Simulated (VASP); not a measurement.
# Si18N24O (a cell with a defect) in VASP: a series of runs

Si18N24O (a cell with a defect) is run at these levels: PBE; tasks: single point.

All numbers are computed with VASP 6.6.1; they aren't measurements. Logs are shortened: lines on timing, memory, paths and dates and some standing lists are left out, and cuts for length are marked.

### Step 1. The cell of the first run

The cell holds a defect, 43 atoms: a = 7.663 Å, b = 7.663 Å, c = 8.778 Å, α = 90.00°, β = 90.00°, γ = 120.00°.

### Step 2. Single point, PBE

INCAR

```
ALGO = Normal ; EDIFF = 1E-6
ENCUT = 520 ; GGA = PE
GGA_COMPAT = False ; ISIF = 2
ISMEAR = -1 ; ISYM = -1
LASPH = True ; LCHARG = False
LREAL = Auto ; LWAVE = False
NBANDS = 126 ; NELECT = 200.0
NELM = 120 ; PREC = Accurate
SIGMA = 0.01
```

KPOINTS

```
explicit points
1
Reciprocal
  0.25000000   0.25000000   0.25000000 1
```

POSCAR

```
Si18N24O
1.0
    7.6633883300      0.0000000000      0.0000000000
   -3.8316941700      6.6366889800      0.0000000000
    0.0000000000      0.0000000000      8.7784169900
Si N O
18 24 1
Direct
    0.2327215827      0.8326183458      0.2507373485
    0.4066036404      0.2340326637      0.0844421040
    0.8250475859      0.5961044750      0.0902540858
    0.1728734633      0.4062815070      0.2510374026
    0.5840146656      0.7668109829      0.2487345956
    0.7657265381      0.1731593877      0.0847982046
    0.2258978986      0.8275301158      0.5827778523
    0.4179709038      0.2443643216      0.4185337748
    0.8518854957      0.6632620593      0.4321273419
    0.1762431760      0.4171861915      0.5837123032
    0.6086216025      0.7780888958      0.5765210294
    0.7671970959      0.1872929414      0.4180950853
    0.2306744513      0.8260653794      0.9164743494
    0.4021302769      0.2321175521      0.7497430354
    0.8276342591      0.5877031471      0.7525436542
    0.1731742084      0.4062527275      0.9172279022
    0.5939874990      0.7667305211      0.9134755172
    0.7669120562      0.1742884145      0.7498345097
    0.3253676625      0.6676701309      0.2414074203
    0.6666513110      0.3345076147      0.0852057952
    0.9714789892      0.6816976076      0.2516673567
    0.3029105452      0.9737069222      0.0811977832
    0.6661661840      0.6996686170      0.0824312630
    0.3250361485      0.2964835336      0.2487596571
    0.0284720988      0.3293753868      0.0832952001
    0.7004897395      0.0313819136      0.2511785442
    0.3418346735      0.6767674383      0.5872705758
    0.6754375860      0.3512557251      0.4180891617
    0.9768066459      0.6220811330      0.5969464661
    0.3201470306      0.9774770250      0.4153424250
    0.6183891858      0.6610873303      0.4079561274
    0.3300324939      0.3043153003      0.5853294513
    0.0327906845      0.3349914403      0.4161372152
    0.6948060700      0.0369937480      0.5834453986
    0.3330143116      0.6671855519      0.9152442871
    0.6613204863      0.3290178290      0.7582272530
    0.9681482798      0.6677041840      0.9226251167
    0.2938678033      0.9711686082      0.7519286231
    0.6747452543      0.7005018638      0.7490050891
    0.3301594240      0.3024105855      0.9183910959
    0.0305039613      0.3247322583      0.7529038558
    0.6994649027      0.0286445546      0.9171470220
   -0.0476718505     -0.1008832871      0.4954237199
```

Potentials or basis: VASP PAW PBE potentials, release 64 (Si, N, O).

The run is started by

```
$ cat potpaw_PBE.64/Si/POTCAR potpaw_PBE.64/N/POTCAR potpaw_PBE.64/O/POTCAR > POTCAR
$ mpirun -np 1 vasp_std > vasp.out
```

OUTCAR:

```text
EDIFF = 1E-6
   ENCUT = 520
   GGA = PE
   ISIF = 2
   ISMEAR = -1
   ISYM = -1
   LASPH = True
   LREAL = Auto
   NELECT = 200.0
   NELM = 120
   PREC = Accurate

 ion  position               nearest neighbor table
   1  0.233  0.833  0.251-  19 1.73  30 1.74  21 1.74  22 1.76   7 2.92  13 2.93   5 2.98   9 2.99
                             2 3.04   3 3.06   4 3.06   8 3.11
   2  0.407  0.234  0.084-  24 1.73  22 1.74  20 1.74  40 1.75   8 2.93  14 2.94   6 3.01   3 3.01
                             1 3.04   4 3.07  16 3.08  13 3.09
   3  0.825  0.596  0.090-  21 1.72  20 1.75  37 1.75  23 1.76  15 2.97   2 3.01   9 3.03   6 3.04
                             1 3.06   5 3.08  17 3.09  13 3.10
   4  0.173  0.406  0.251-  33 1.72  19 1.74  24 1.75  25 1.76  10 2.92  16 2.93   5 2.98   1 3.06
                            12 3.07   2 3.07   6 3.08   8 3.09
   5  0.584  0.767  0.249-  31 1.70  19 1.73  26 1.76  23 1.77  11 2.88  17 2.94   4 2.98   1 2.98
                             9 3.01   6 3.06   3 3.08
   6  0.766  0.173  0.085-  26 1.74  20 1.74  25 1.75  42 1.76  12 2.93  18 2.94   2 3.01   3 3.04
                             5 3.06   4 3.08  16 3.09  17 3.10
   7  0.226  0.828  0.583-  38 1.76  29 1.77  27 1.78  30 1.78  43 2.54   9 2.82   1 2.92  13 2.93
                            10 2.97  15 3.05  14 3.07   8 3.12  11 3.14
   8  0.418  0.244  0.419-  28 1.72  32 1.77  24 1.78  30 1.79  14 2.91  12 2.92   2 2.93   4 3.09
                             1 3.11  10 3.12   7 3.12
   9  0.852  0.663  0.432-  43 1.67  31 1.79  21 1.80  29 1.85  28 2.08  11 2.74   7 2.82  15 2.86
                             1 2.99   5 3.01   3 3.03
  10  0.176  0.417  0.584-  27 1.74  33 1.75  32 1.78  41 1.78   4 2.92  16 2.93   7 2.97  11 3.08
                            12 3.09  14 3.10  18 3.10   8 3.12
  11  0.609  0.778  0.577-  34 1.75  31 1.75  39 1.79  27 1.79  43 2.42   9 2.74   5 2.88  17 2.96
                            18 3.05  12 3.07  10 3.08  15 3.13   7 3.14
  12  0.767  0.187  0.418-  28 1.72  34 1.76  33 1.77  26 1.80  18 2.91   8 2.92   6 2.93   4 3.07
                            11 3.07  10 3.09
  13  0.231  0.826  0.916-  38 1.74  22 1.75  35 1.75  37 1.76   7 2.93   1 2.93  16 3.02  17 3.04
                            15 3.05  14 3.08   2 3.09   3 3.10
  14  0.402  0.232  0.750-  32 1.73  36 1.74  38 1.74  40 1.76   8 2.91   2 2.94  15 3.03  18 3.04
                            16 3.06   7 3.07  13 3.08  10 3.10
  15  0.828  0.588  0.753-  29 1.71  36 1.74  37 1.76  39 1.77   9 2.86  18 2.96   3 2.97  14 3.03
                             7 3.05  13 3.05  17 3.09  11 3.13
  16  0.173  0.406  0.917-  41 1.73  40 1.74  25 1.75  35 1.75  10 2.93   4 2.93  17 3.02  13 3.02
                            14 3.06   2 3.08  18 3.08   6 3.09
  17  0.594  0.767  0.913-  39 1.74  23 1.75  35 1.75  42 1.75   5 2.94  11 2.96  16 3.02  13 3.04
                            18 3.07  15 3.09   3 3.09   6 3.10
  18  0.767  0.174  0.750-  34 1.72  36 1.74  41 1.76  42 1.76  12 2.91   6 2.94  15 2.96  14 3.04
                            11 3.05  17 3.07  16 3.08  10 3.10
  19  0.325  0.668  0.241-   5 1.73   1 1.73   4 1.74
  20  0.667  0.335  0.085-   2 1.74   6 1.74   3 1.75
  21  0.971  0.682  0.252-   3 1.72   1 1.74   9 1.80
  22  0.303  0.974  0.081-   2 1.74  13 1.75   1 1.76
  23  0.666  0.700  0.082-  17 1.75   3 1.76   5 1.77
  24  0.325  0.296  0.249-   2 1.73   4 1.75   8 1.78
[... 17 lines left out ...]
  42  0.699  0.029  0.917-  17 1.75   6 1.76  18 1.76
  43  0.952  0.899  0.495-   9 1.67  11 2.42   7 2.54

IMPORTANT INFORMATION: All symmetrisations will be switched off!
NOSYMM: (Re-)initialisation of all symmetry stuff for point group C_1.

----------------------------------------------------------------------------------------

                                     Primitive cell

  volume of cell :     446.4661

  direct lattice vectors                    reciprocal lattice vectors
     7.663388330  0.000000000  0.000000000     0.130490582  0.075338772  0.000000000
    -3.831694170  6.636688980  0.000000000     0.000000000  0.150677545  0.000000000
     0.000000000  0.000000000  8.778416990     0.000000000  0.000000000  0.113915755

  length of vectors
     7.663388330  7.663388339  8.778416990     0.150677545  0.150677545  0.113915755

  position of ions in fractional coordinates (direct lattice)
     0.232721583  0.832618346  0.250737349
     0.406603640  0.234032664  0.084442104
     0.825047586  0.596104475  0.090254086
     0.172873463  0.406281507  0.251037403
     0.584014666  0.766810983  0.248734596
     0.765726538  0.173159388  0.084798205
[... 35 lines left out ...]
     0.699464903  0.028644555  0.917147022
     0.952328149  0.899116713  0.495423720

  ion indices of the primitive-cell ions
   primitive index   ion index
                 1           1
                 2           2
                 3           3
                 4           4
                 5           5
                 6           6
[... 35 lines left out ...]
                42          42
                43          43

----------------------------------------------------------------------------------------

 KPOINTS: explicit points

Read explicit list of k-points.

 Found      1 k-points:

 Following reciprocal coordinates:
            Coordinates               Weight
  0.250000  0.250000  0.250000      1.000000
   k-points           NKPTS =      1   k-points in BZ     NKDIM =      1   number of bands    NBANDS=    126
   number of dos      NEDOS =    301   number of ions     NIONS =     43
   total plane-waves  NPLWV = 252000
   dimension x,y,z NGX =    60 NGY =   60 NGZ =   70
   dimension x,y,z NGXF=   120 NGYF=  120 NGZF=  140
   ions per type =              18  24   1
   NGX,Y,Z   is equivalent  to a cutoff of  13.02, 13.02, 13.26 a.u.
   NGXF,Y,Z  is equivalent  to a cutoff of  26.03, 26.03, 26.51 a.u.
 SYSTEM =  unknown system
   PREC   = accura    normal or accurate (medium, high low for compatibility)
   ISTART =      0    job   : 0-new  1-cont  2-samecut
   ICHARG =      2    charge: 1-file 2-atom 10-const
   ISPIN  =      1    spin polarized calculation?
   LNONCOLLINEAR =      F non collinear calculations
   LSORBIT =      F    spin-orbit coupling
   LASPH  =      T    aspherical Exc in radial PAW
   ENCUT  =  520.0 eV  38.22 Ry    6.18 a.u.  14.25 14.25 16.32*2*pi/ulx,y,z
   NELM   =    120;   NELMIN=  2; NELMDL= -5     # of ELM steps
   EDIFF  = 0.1E-05   stopping-criterion for ELM
   LREAL  =      T    real-space projection
   EDIFFG = 0.1E-04   stopping-criterion for IOM
   NSW    =      0    number of steps for IOM
   IBRION =     -1    ionic relax: 0-MD 1-quasi-New 2-CG
   NFREE  =      0    steps in history (QN), initial steepest desc. (CG)
   ISIF   =      2    stress and relaxation
   ISYM   =     -1    0-nonsym 1-usesym 2-fastsym
   POTIM  = 0.5000    time-step for ionic-motion
   TEBEG  =    0.0;   TEEND  =   0.0 temperature during run
   PSTRESS=    0.0 pullay stress
   NELECT =     200.0000    total number of electrons
   NUPDOWN=      -1.0000    fix difference up-down
   EMIN   =  10.00;   EMAX   =-10.00  energy-range for DOS
   EFERMI =   0.00;   METHOD = LEGACY
   ISMEAR =    -1;   SIGMA  =   0.01  broadening in eV -4-tet -1-fermi 0-gaus
   EFERMI_NEDOS =   21; number of points for ismear=-14 and -15
   IALGO  =     38    algorithm
   IMIX   =      4    mixing-type and parameters
     AMIX     =   0.40;   BMIX     =  1.00
     AMIX_MAG =   1.60;   BMIX_MAG =  1.00
  volume/ion in A,a.u.               =      10.38        70.07
  Fermi-wavevector in a.u.,A,eV,Ry     =   1.252628  2.367123 21.348575  1.569076
  Thomas-Fermi vector in A             =   2.386519
   LORBIT       =      0    0 simple, 1 ext, 2 COOP (PROOUT), +10 PAW based schemes
   GGA     = PE    functional components
   LHFCALC =     F    Hartree Fock is set to
   AEXX    =    0.0000 exact exchange contribution
   IVDW    =     0    specifies the selected vdW correction
   LEPSILON=     F    determine dielectric tensor
   LRPA    =     F    only Hartree local field effects (RPA)
 non-spin polarized calculation
  energy-cutoff  :      520.00
  volume of cell :      446.47
 maximum number of plane-waves:     12026
 NGX is ok and might be reduce to    56
   NGX = 29   NGY = 29   NGZ = 33

 number of electron     199.9999998 magnetization

 Free energy of the ion-electron system (eV)
  ---------------------------------------------------
  ext. energy  EPLUGINS =         0.00000000
  ---------------------------------------------------
  free energy    TOTEN  =      -331.05454150 eV

  energy without entropy =     -331.05454150  energy(sigma->0) =     -331.05454150

 E-fermi :   8.0116     XC(G=0): -10.9287

 val. band max:        7.7306764922   @ k =   0.2500   0.2500   0.2500
 cond. band min:      11.2661812852   @ k =   0.2500   0.2500   0.2500
 fundamental gap:      3.5355047930
 Fermi energy:         8.0116358517

 k-point     1 :       0.2500    0.2500    0.2500
  band No.  band energies     occupation
      1     -11.1045      2.00000
      2     -10.6511      2.00000
      3     -10.6224      2.00000
      4     -10.4103      2.00000
      5     -10.0396      2.00000
      6      -9.9596      2.00000
[... 104 lines left out ...]
    111      12.4380      0.00000
    112      12.5360      0.00000
 [bands above 112 left out]

------------------------ aborting loop because EDIFF is reached ----------------------------------------

  FORCE on cell =-STRESS in cart. coord.  units (eV):
  Direction    XX          YY          ZZ          XY          YZ          ZX
  --------------------------------------------------------------------------------------
  -------------------------------------------------------------------------------------
  Total       24.1039393     18.7940767     21.3074401      1.5238614     -1.9533089      1.5552272
  in kB       86.4988039     67.4439616     76.4633555      5.4684915     -7.0095964      5.5810501
  external PRESSURE =      76.8020403 kB  Pullay stress =       0.0000000 kB

 VOLUME and BASIS-vectors are now :
 -----------------------------------------------------------------------------
  energy-cutoff  :      520.00
  volume of cell :      446.47
      direct lattice vectors                 reciprocal lattice vectors
     7.663388330  0.000000000  0.000000000     0.130490582  0.075338772  0.000000000
    -3.831694170  6.636688980  0.000000000     0.000000000  0.150677545  0.000000000
     0.000000000  0.000000000  8.778416990     0.000000000  0.000000000  0.113915755

 POSITION                                       TOTAL-FORCE (eV/Angst)
 -----------------------------------------------------------------------------------
     -1.40690      5.52583      2.20108         0.006695      0.003885     -0.000902
      2.21922      1.55320      0.74127         0.003599     -0.008153     -0.004720
      4.03857      3.95616      0.79229        -0.010266      0.004627     -0.006260
     -0.23195      2.69636      2.20371        -0.002379      0.000780      0.003449
      1.53735      5.08909      2.18350        -0.008780      0.000615     -0.014554
      5.20457      1.14921      0.74439         0.005086      0.006426     -0.009274
[... 35 lines left out ...]
      5.25051      0.19010      8.05110        -0.001561     -0.001035     -0.001724
      3.85292      5.96716      4.34904        -0.128525      0.066804      0.051452
 -----------------------------------------------------------------------------------
    total drift:                               -0.000917      0.002375      0.001669

  FREE ENERGIE OF THE ION-ELECTRON SYSTEM (eV)
  ---------------------------------------------------
  free  energy   TOTEN  =      -331.0545414954 eV

  energy  without entropy=     -331.0545414954  energy(sigma->0) =     -331.05454150
```

Run time: 2.8 min. Hardware: 1 thread of Intel Xeon Platinum 8259CL at 2.50GHz (Skylake/Cascade Lake), shared host; peak memory 0.54 GiB.

What came out:

- Free energy: -331.0545 eV
- Largest force: 0.154 eV/Å

Forces in eV/Å, atoms in the order of the input:
```
Si   0.007  0.004 -0.001
Si   0.004 -0.008 -0.005
Si  -0.010  0.005 -0.006
Si  -0.002  0.001  0.003
Si  -0.009  0.001 -0.015
Si   0.005  0.006 -0.009
Si   0.099 -0.003  0.024
Si  -0.023 -0.005  0.004
Si   0.004 -0.126 -0.065
Si   0.018 -0.004  0.002
Si   0.063  0.032 -0.002
Si   0.036 -0.007  0.009
Si   0.011 -0.001  0.008
Si   0.015 -0.001  0.007
Si  -0.008  0.008  0.007
Si   0.002  0.000  0.001
Si  -0.003 -0.001 -0.001
Si   0.007  0.012  0.005
N   -0.006 -0.002 -0.007
N   -0.004  0.002  0.002
N   -0.013  0.007  0.017
N   -0.006  0.004  0.011
N    0.002  0.006 -0.006
N   -0.005 -0.004  0.001
N    0.000 -0.002  0.002
N   -0.011 -0.012  0.002
N    0.029  0.000 -0.002
N   -0.001  0.013  0.002
N   -0.001  0.045 -0.025
N   -0.052 -0.009  0.011
N   -0.004 -0.042 -0.019
N    0.001 -0.007 -0.001
N   -0.002 -0.005 -0.003
N   -0.029  0.005 -0.001
N    0.006  0.001  0.001
N    0.000  0.012 -0.005
N    0.004 -0.003 -0.001
N   -0.002  0.010  0.003
N    0.009 -0.001  0.006
N    0.002  0.004  0.001
N   -0.002 -0.001 -0.005
N   -0.002 -0.001 -0.002
O   -0.129  0.067  0.051
```

Levels at points of the mesh, in eV from the Fermi level:
```tsv
k point	band 98	band 99	band 100	band 101	band 102	band 103
(0.25, 0.25, 0.25)	-1.44	-0.87	-0.28	3.25	3.40	3.54
```

Caveat: the cell carries a net charge on a neutralising background, which shifts energy and pressure; the cell is charged against a uniform background, so pressure and absolute levels hang on convention.

### Step 3. Single point, PBE

INCAR

```
SYSTEM = Si18N24O
ALGO = Normal
EDIFF = 1E-6
ENCUT = 520
GGA = PE
GGA_COMPAT = .False.
ISIF = 2
ISMEAR = -1
ISYM = -1
LASPH = .True.
LCHARG = .True.
LELF = .True.
LREAL = Auto
LVHAR = .True.
LWAVE = .False.
NBANDS = 126
NELECT = 200.0
NELM = 120
PREC = Accurate
SIGMA = 0.01
```

KPOINTS is that of step 2.

POSCAR

```
Si18N24O
1.0
    7.6633883300      0.0000000000      0.0000000000
   -3.8316941700      6.6366889800      0.0000000000
    0.0000000000      0.0000000000      8.7784169900
Si N O
18 24 1
Direct
    0.2298695651      0.8337567146      0.2524843605
    0.4057083410      0.2332904261      0.0838867646
    0.8243513717      0.5981345535      0.0889846086
    0.1722064173      0.4063948165      0.2502921657
    0.5792544369      0.7615134618      0.2464828229
    0.7648147661      0.1725238298      0.0850129358
    0.2456951223      0.8264603052      0.5850192587
    0.4179846476      0.2491453201      0.4180069145
    0.8357926286      0.6420837277      0.4285789800
    0.1842332216      0.4214782414      0.5836501052
    0.6431300519      0.7907443027      0.5665478190
    0.7697812622      0.1869159462      0.4189710974
    0.2346360014      0.8271278067      0.9179140168
    0.4062123623      0.2333216163      0.7502387968
    0.8352125102      0.5949352172      0.7521652261
    0.1737585692      0.4067517716      0.9165617228
    0.5956250004      0.7682232835      0.9097165251
    0.7681945054      0.1780809683      0.7494561955
    0.3212184950      0.6680671662      0.2398603304
    0.6666369236      0.3354752659      0.0863112337
    0.9684838640      0.6863371199      0.2528183615
    0.3041831483      0.9737983834      0.0826654738
    0.6652048208      0.7005261229      0.0792263572
    0.3182784222      0.2900111796      0.2468594284
    0.0276323056      0.3295221467      0.0827574038
    0.6987662033      0.0292885504      0.2523836590
    0.3563812169      0.6781657259      0.5854461010
    0.6773658575      0.3514107723      0.4184874111
    0.9863296313      0.6399302443      0.5932516086
    0.3087983417      0.9783499000      0.4183646100
    0.5979795214      0.6338092704      0.3982147355
    0.3281250907      0.2995745327      0.5866394825
    0.0348327236      0.3355533168      0.4171559638
    0.6879349760      0.0413156321      0.5840777450
    0.3346708329      0.6671272397      0.9145032651
    0.6668326468      0.3360107739      0.7574318932
    0.9722594996      0.6698165325      0.9237339727
    0.3015452465      0.9724430389      0.7532497041
    0.6805476525      0.7035378657      0.7490831214
    0.3293988877      0.3008584561      0.9176934758
    0.0326234399      0.3293185814      0.7510763054
    0.6998917767      0.0307314386      0.9162475432
   -0.1089331012     -0.1217964263      0.5025160009
```

Potentials or basis: VASP PAW PBE potentials, release 64 (Si, N, O).

The run is started by

```
$ cat potpaw_PBE.64/Si/POTCAR potpaw_PBE.64/N/POTCAR potpaw_PBE.64/O/POTCAR > POTCAR
$ mpirun -np 1 vasp_std > vasp.out
```

It took 2.9 min on 1 thread of Intel Xeon Platinum 8259CL at 2.50GHz (Skylake/Cascade Lake), shared host; peak memory 0.54 GiB.

It converged, with:

| Quantity | Value |
| --- | --- |
| Free energy | -331.5845 eV |
| Largest force | 0.091 eV/Å |

Forces in eV/Å, atoms in the order of the input:
```
Si   0.001 -0.005 -0.005
Si   0.001 -0.005 -0.002
Si  -0.005  0.000 -0.002
Si   0.000 -0.003 -0.004
Si  -0.004  0.011 -0.017
Si   0.004  0.009 -0.005
Si  -0.007  0.014  0.003
Si  -0.017 -0.006  0.003
Si   0.043 -0.070 -0.039
Si   0.004 -0.024  0.000
Si  -0.075 -0.009  0.043
Si   0.014 -0.006  0.002
Si  -0.001 -0.001  0.001
Si   0.001 -0.003  0.001
Si  -0.009 -0.007  0.009
Si   0.007 -0.001  0.001
Si  -0.002  0.007  0.001
Si   0.002  0.005  0.002
N    0.000  0.001  0.003
N   -0.001  0.001  0.000
N    0.002  0.002  0.003
N   -0.002  0.001  0.003
N   -0.001  0.002  0.003
N    0.001  0.004  0.000
N    0.001 -0.001  0.000
N    0.001 -0.009  0.002
N    0.007  0.004 -0.001
N    0.002  0.008 -0.001
N   -0.003  0.010 -0.002
N    0.001  0.001  0.000
N    0.008  0.010  0.006
N    0.000  0.004  0.000
N   -0.006 -0.002  0.000
N    0.008 -0.005 -0.004
N    0.000 -0.001  0.001
N   -0.001  0.004  0.001
N   -0.001  0.001 -0.002
N    0.000  0.001 -0.003
N    0.003  0.001 -0.001
N    0.000  0.000  0.002
N   -0.007 -0.002  0.000
N    0.003 -0.004 -0.001
O    0.030  0.063 -0.002
```

Levels at points of the mesh, in eV from the Fermi level:
```tsv
k point	band 97	band 98	band 99	band 100	band 101	band 102	band 103	band 104
(0.25, 0.25, 0.25)	-1.19	-1.04	-0.87	-0.24	3.72	3.89	4.08	4.18
```

Caveat: the cell carries a net charge on a neutralising background, which shifts energy and pressure; the cell is charged against a uniform background, so pressure and absolute levels hang on convention.
